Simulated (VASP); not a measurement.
# P3N (Pm-3m) in VASP: further runs

The runs below take P3N through single point, relaxation of cell and atoms, with PBE.

Program: VASP 6.6.1. These are calculated values, not measurements. Logs are shortened: lines on timing, memory, paths and dates and some standing lists are left out, and cuts for length are marked.

### 1 The cell of the first run

It takes space group Pm-3m (No. 221, cubic). Conventional cell: a = 4.102 Å, b = 4.102 Å, c = 4.102 Å, α = 90.00°, β = 90.00°, γ = 90.00°. Within 3.8 Å of P (site symmetry 4/mmm) lie 8 P at 2.90 Å and 4 N at 2.90 Å. Within 3.8 Å of N (site symmetry m-3m) lie 12 P at 2.90 Å.

The cell was generated, and may not be a known phase.

### 2 Single point, PBE, collinear spin, ferromagnetic start

INCAR reads:

```
SYSTEM = P3N
ALGO     = Normal         ! electronic algorithm
EDIFF    = 1E-6           ! SCF threshold, eV
ENCUT    = 600            ! plane-wave cutoff, eV
GGA      = PE             ! functional
GGA_COMPAT= .False.      
ISIF     = 2              ! what is computed and relaxed
ISMEAR   = 0              ! smearing method
ISPIN    = 2              ! spin polarisation
LASPH    = .True.         ! aspherical terms in the spheres
LCHARG   = .False.        ! write CHGCAR
LORBIT   = 11             ! projections on sites
LREAL    = .False.        ! projectors in reciprocal space
LWAVE    = .False.        ! write WAVECAR
MAGMOM   = 0 0 0 1        ! initial moments
NBANDS   = 22             ! bands
NELM     = 200            ! most SCF steps
PREC     = Accurate       ! precision mode
SIGMA    = 0.1            ! smearing width, eV
```

KPOINTS reads:

```
k-points
0
Gamma
  4 4 4
  0 0 0
```

POSCAR reads:

```
P3N
1.0
    4.1023546900      0.0000000000      0.0000000000
    0.0000000000      4.1023546900      0.0000000000
    0.0000000000      0.0000000000      4.1023546900
P N
3 1
Direct
    0.5000000000      0.0000000000      0.5000000000
    0.0000000000      0.5000000000      0.5000000000
    0.5000000000      0.5000000000      0.0000000000
    0.0000000000      0.0000000000      0.0000000000
```

Potentials or basis: VASP PAW PBE potentials, release 64 (P, N).

Started as:

```
$ cat potpaw_PBE.64/P/POTCAR potpaw_PBE.64/N/POTCAR > POTCAR
$ mpirun -np 1 vasp_std > vasp.out
```

OUTCAR:

```text
SYSTEM = P3N
   EDIFF = 1E-6
   ENCUT = 600
   GGA = PE
   ISIF = 2
   ISMEAR = 0
   ISPIN = 2
   LASPH = .True.
   LORBIT = 11
   LREAL = .False.
   NELM = 200
   PREC = Accurate

 ion  position               nearest neighbor table
   1  0.500  0.000  0.500-   2 2.90   3 2.90   3 2.90   2 2.90   3 2.90   3 2.90   2 2.90   2 2.90

   2  0.000  0.500  0.500-   1 2.90   3 2.90   3 2.90   1 2.90   1 2.90   3 2.90   3 2.90   1 2.90

   3  0.500  0.500  0.000-   1 2.90   2 2.90   1 2.90   2 2.90   1 2.90   1 2.90   2 2.90   2 2.90

   4  0.000  0.000  0.000-

  LATTYP: Found a simple cubic cell.
 ALAT       =     4.1023546900

  Lattice vectors:

 A1 = (   4.1023546900,   0.0000000000,   0.0000000000)
 A2 = (   0.0000000000,   4.1023546900,   0.0000000000)
 A3 = (   0.0000000000,   0.0000000000,   4.1023546900)

Analysis of symmetry for initial positions (statically):
=====================================================================
 Subroutine PRICEL returns:
 Original cell was already a primitive cell.

 Routine SETGRP: Setting up the symmetry group for a
 simple cubic supercell.

 Subroutine GETGRP returns: Found 48 space group operations
 (whereof 48 operations were pure point group operations)
 out of a pool of 48 trial point group operations.

The static configuration has the point symmetry O_h .

Analysis of symmetry for dynamics (positions and initial velocities):
=====================================================================
 Subroutine PRICEL returns:
 Original cell was already a primitive cell.

 Routine SETGRP: Setting up the symmetry group for a
 simple cubic supercell.

 Subroutine GETGRP returns: Found 48 space group operations
 (whereof 48 operations were pure point group operations)
 out of a pool of 48 trial point group operations.

The dynamic configuration has the point symmetry O_h .

Analysis of structural, dynamic, and magnetic symmetry:
=====================================================================
 Subroutine PRICEL returns:
 Original cell was already a primitive cell.

 Routine SETGRP: Setting up the symmetry group for a
 simple cubic supercell.

 Subroutine GETGRP returns: Found 48 space group operations
 (whereof 48 operations were pure point group operations)
 out of a pool of 48 trial point group operations.

The overall configuration has the point symmetry O_h .

 Subroutine INISYM returns: Found 48 space group operations
 (whereof 48 operations are pure point group operations),
 and found     1 'primitive' translations

----------------------------------------------------------------------------------------

                                     Primitive cell

  volume of cell :      69.0398

  direct lattice vectors                    reciprocal lattice vectors
     4.102354690  0.000000000  0.000000000     0.243762443  0.000000000  0.000000000
     0.000000000  4.102354690  0.000000000     0.000000000  0.243762443  0.000000000
     0.000000000  0.000000000  4.102354690     0.000000000  0.000000000  0.243762443

  length of vectors
     4.102354690  4.102354690  4.102354690     0.243762443  0.243762443  0.243762443

  position of ions in fractional coordinates (direct lattice)
     0.500000000  0.000000000  0.500000000
     0.000000000  0.500000000  0.500000000
     0.500000000  0.500000000  0.000000000
     0.000000000  0.000000000  0.000000000

  ion indices of the primitive-cell ions
   primitive index   ion index
                 1           1
                 2           2
                 3           3
                 4           4

----------------------------------------------------------------------------------------

 KPOINTS: k-points

Automatic generation of k-mesh.
 Grid dimensions read from file:
 generate k-points for:    4    4    4

 Generating k-lattice:

  Cartesian coordinates                     Fractional coordinates (reciprocal lattice)
     0.060940611  0.000000000  0.000000000     0.250000000  0.000000000  0.000000000
     0.000000000  0.060940611  0.000000000     0.000000000  0.250000000  0.000000000
     0.000000000  0.000000000  0.060940611     0.000000000  0.000000000  0.250000000

  Length of vectors
     0.060940611  0.060940611  0.060940611

  Shift w.r.t. Gamma in fractional coordinates (k-lattice)
     0.000000000  0.000000000  0.000000000

 Subroutine IBZKPT returns following result:
 ===========================================

 Found     10 irreducible k-points:

 Following reciprocal coordinates:
            Coordinates               Weight
  0.000000  0.000000  0.000000      1.000000
  0.250000  0.000000  0.000000      6.000000
  0.500000  0.000000  0.000000      3.000000
  0.250000  0.250000  0.000000     12.000000
  0.500000  0.250000  0.000000     12.000000
  0.500000  0.500000  0.000000      3.000000
  0.250000  0.250000  0.250000      8.000000
  0.500000  0.250000  0.250000     12.000000
  0.500000  0.500000  0.250000      6.000000
  0.500000  0.500000  0.500000      1.000000
   k-points           NKPTS =     10   k-points in BZ     NKDIM =     10   number of bands    NBANDS=     22
   number of dos      NEDOS =    301   number of ions     NIONS =      4
   total plane-waves  NPLWV =  46656
   dimension x,y,z NGX =    36 NGY =   36 NGZ =   36
   dimension x,y,z NGXF=    72 NGYF=   72 NGZF=   72
   ions per type =               3   1
   NGX,Y,Z   is equivalent  to a cutoff of  14.59, 14.59, 14.59 a.u.
   NGXF,Y,Z  is equivalent  to a cutoff of  29.18, 29.18, 29.18 a.u.
 SYSTEM =  P3N
   PREC   = accura    normal or accurate (medium, high low for compatibility)
   ISTART =      0    job   : 0-new  1-cont  2-samecut
   ICHARG =      2    charge: 1-file 2-atom 10-const
   ISPIN  =      2    spin polarized calculation?
   LNONCOLLINEAR =      F non collinear calculations
   LSORBIT =      F    spin-orbit coupling
   LASPH  =      T    aspherical Exc in radial PAW
   ENCUT  =  600.0 eV  44.10 Ry    6.64 a.u.   8.19  8.19  8.19*2*pi/ulx,y,z
   NELM   =    200;   NELMIN=  2; NELMDL= -5     # of ELM steps
   EDIFF  = 0.1E-05   stopping-criterion for ELM
   LREAL  =      F    real-space projection
   EDIFFG = 0.1E-04   stopping-criterion for IOM
   NSW    =      0    number of steps for IOM
   IBRION =     -1    ionic relax: 0-MD 1-quasi-New 2-CG
   NFREE  =      0    steps in history (QN), initial steepest desc. (CG)
   ISIF   =      2    stress and relaxation
   ISYM   =      2    0-nonsym 1-usesym 2-fastsym
   POTIM  = 0.5000    time-step for ionic-motion
   TEBEG  =    0.0;   TEEND  =   0.0 temperature during run
   PSTRESS=    0.0 pullay stress
   NELECT =      20.0000    total number of electrons
   NUPDOWN=      -1.0000    fix difference up-down
   EMIN   =  10.00;   EMAX   =-10.00  energy-range for DOS
   EFERMI =   0.00;   METHOD = LEGACY
   ISMEAR =     0;   SIGMA  =   0.10  broadening in eV -4-tet -1-fermi 0-gaus
   EFERMI_NEDOS =   21; number of points for ismear=-14 and -15
   IALGO  =     38    algorithm
   IMIX   =      4    mixing-type and parameters
     AMIX     =   0.40;   BMIX     =  1.00
     AMIX_MAG =   1.60;   BMIX_MAG =  1.00
  volume/ion in A,a.u.               =      17.26       116.48
  Fermi-wavevector in a.u.,A,eV,Ry     =   1.083224  2.046997 15.964727  1.173374
  Thomas-Fermi vector in A             =   2.219285
   LORBIT       =     11    0 simple, 1 ext, 2 COOP (PROOUT), +10 PAW based schemes
   GGA     = PE    functional components
   LHFCALC =     F    Hartree Fock is set to
   AEXX    =    0.0000 exact exchange contribution
   IVDW    =     0    specifies the selected vdW correction
   LEPSILON=     F    determine dielectric tensor
   LRPA    =     F    only Hartree local field effects (RPA)
 spin polarized calculation
 Gauss-broadening in eV      SIGMA  =   0.10
  energy-cutoff  :      600.00
  volume of cell :       69.04
 maximum number of plane-waves:      2325
 NGX is ok and might be reduce to    36

 number of electron      20.0000004 magnetization       0.2175219

 Free energy of the ion-electron system (eV)
  ---------------------------------------------------
  ext. energy  EPLUGINS =         0.00000000
  ---------------------------------------------------
  free energy    TOTEN  =       -16.65132718 eV

  energy without entropy =      -16.63366866  energy(sigma->0) =      -16.64249792

 E-fermi :   5.2909     XC(G=0): -10.2837

 val. band max:        5.2153018703   @ k =   0.0000   0.0000   0.0000
 cond. band min:       5.3242494389   @ k =   0.2500   0.0000   0.0000
 fundamental gap:      0.1089475686
 Fermi energy:         5.2909050421

 spin component 1

 k-point     1 :       0.0000    0.0000    0.0000
  band No.  band energies     occupation
      1      -9.1690      1.00000
      2      -5.8501      1.00000
      3      -2.2656      1.00000
      4      -2.2656      1.00000
      5       0.5694      1.00000
      6       0.5694      1.00000
[... 223 lines left out ...]
      5      -1.2193      1.00000
      6      -0.1145      1.00000
[... 14 lines left out ...]
     21      16.1654      0.00000
     22      16.1654      0.00000
 Fermi energy:         5.2909050421

 spin component 2

 k-point     1 :       0.0000    0.0000    0.0000
  band No.  band energies     occupation
      1      -9.0067      1.00000
      2      -5.5431      1.00000
      3      -2.3083      1.00000
      4      -2.3083      1.00000
      5       0.6073      1.00000
      6       0.6073      1.00000
[... 224 lines left out ...]
      6      -0.0482      1.00000
[... 14 lines left out ...]
     21      16.1260      0.00000
     22      16.1260      0.00000

------------------------ aborting loop because EDIFF is reached ----------------------------------------

  FORCE on cell =-STRESS in cart. coord.  units (eV):
  Direction    XX          YY          ZZ          XY          YZ          ZX
  --------------------------------------------------------------------------------------
  -------------------------------------------------------------------------------------
  Total       -8.0186301     -8.0186301     -8.0186301      0.0000000      0.0000000     -0.0000000
  in kB     -186.0849038   -186.0849038   -186.0849038      0.0000000      0.0000000     -0.0000000
  external PRESSURE =    -186.0849038 kB  Pullay stress =       0.0000000 kB

 VOLUME and BASIS-vectors are now :
 -----------------------------------------------------------------------------
  energy-cutoff  :      600.00
  volume of cell :       69.04
      direct lattice vectors                 reciprocal lattice vectors
     4.102354690  0.000000000  0.000000000     0.243762443  0.000000000  0.000000000
     0.000000000  4.102354690  0.000000000     0.000000000  0.243762443  0.000000000
     0.000000000  0.000000000  4.102354690     0.000000000  0.000000000  0.243762443

 POSITION                                       TOTAL-FORCE (eV/Angst)
 -----------------------------------------------------------------------------------
      2.05118      0.00000      2.05118         0.000000      0.000000      0.000000
      0.00000      2.05118      2.05118         0.000000      0.000000      0.000000
      2.05118      2.05118      0.00000         0.000000      0.000000      0.000000
      0.00000      0.00000      0.00000         0.000000      0.000000      0.000000
 -----------------------------------------------------------------------------------
    total drift:                               -0.000000      0.000000      0.000000

  FREE ENERGIE OF THE ION-ELECTRON SYSTEM (eV)
  ---------------------------------------------------
  free  energy   TOTEN  =       -16.6513271794 eV

  energy  without entropy=      -16.6336686627  energy(sigma->0) =      -16.64249792

 total charge

# of ion       s       p       d       tot
------------------------------------------
    1        1.185   1.051   0.000   2.236
    2        1.185   1.051   0.000   2.236
    3        1.185   1.051   0.000   2.236
    4        1.373   1.917   0.000   3.290
--------------------------------------------------
tot          4.928   5.070   0.000   9.998

 magnetization (x)

# of ion       s       p       d       tot
------------------------------------------
    1       -0.003  -0.017   0.000  -0.020
    2       -0.003  -0.017   0.000  -0.020
    3       -0.003  -0.017   0.000  -0.020
    4        0.007   0.235   0.000   0.242
--------------------------------------------------
tot         -0.002   0.184   0.000   0.182
```

It took 34 s on 1 thread of Intel Xeon (Emerald Rapids), shared host; peak memory 0.23 GiB.

What came out:

```
Free energy                                           : -16.6513 eV
Pressure                                              : -18.6 GPa
Net moment                                            : 0.22 μB per cell
Site moments                                          : P -0.02; N +0.24 μB
Valence electrons inside the program's atomic spheres : P 2.24; N 3.29
```

Levels at points of the mesh, in eV from the Fermi level:
Spin up:
| k point | band 8 | band 9 | band 10 | band 11 | band 12 | band 13 |
| --- | --- | --- | --- | --- | --- | --- |
| (0.00, 0.00, 0.00) | -0.42 | -0.42 | -0.42 | 1.09 | 1.09 | 1.09 |
| (0.50, 0.00, 0.00) | -2.81 | -1.68 | -0.71 | 0.27 | 0.44 | 0.98 |
| (0.50, 0.50, 0.00) | -2.16 | -1.69 | -1.51 | -0.85 | -0.85 | 1.68 |
| (0.50, 0.50, 0.50) | -5.41 | 0.98 | 0.98 | 0.98 | 3.90 | 3.90 |
Spin down:
```
           k point  band 6  band 7  band 8  band 9  band 10  band 11  band 12  band 13  band 14  band 15
(0.00, 0.00, 0.00)   -4.68   -4.68   -0.08   -0.08    -0.08     1.04     1.04     1.04     4.11     4.35
(0.50, 0.00, 0.00)   -3.12   -2.62   -2.62   -1.44    -0.74     0.42     0.44     1.21     1.21     2.67
(0.50, 0.50, 0.00)   -2.51   -1.94   -1.94   -1.55    -1.28    -0.89    -0.89     1.89     1.89     3.57
(0.50, 0.50, 0.50)   -5.34   -5.34   -5.34    1.38     1.38     1.38     3.86     3.86     4.20     4.20
```

Caveat: the k points lie up to 0.38 Å⁻¹ apart; a moment this small can come from the mesh or the smearing.

(Part 1 of 2 ends here.)
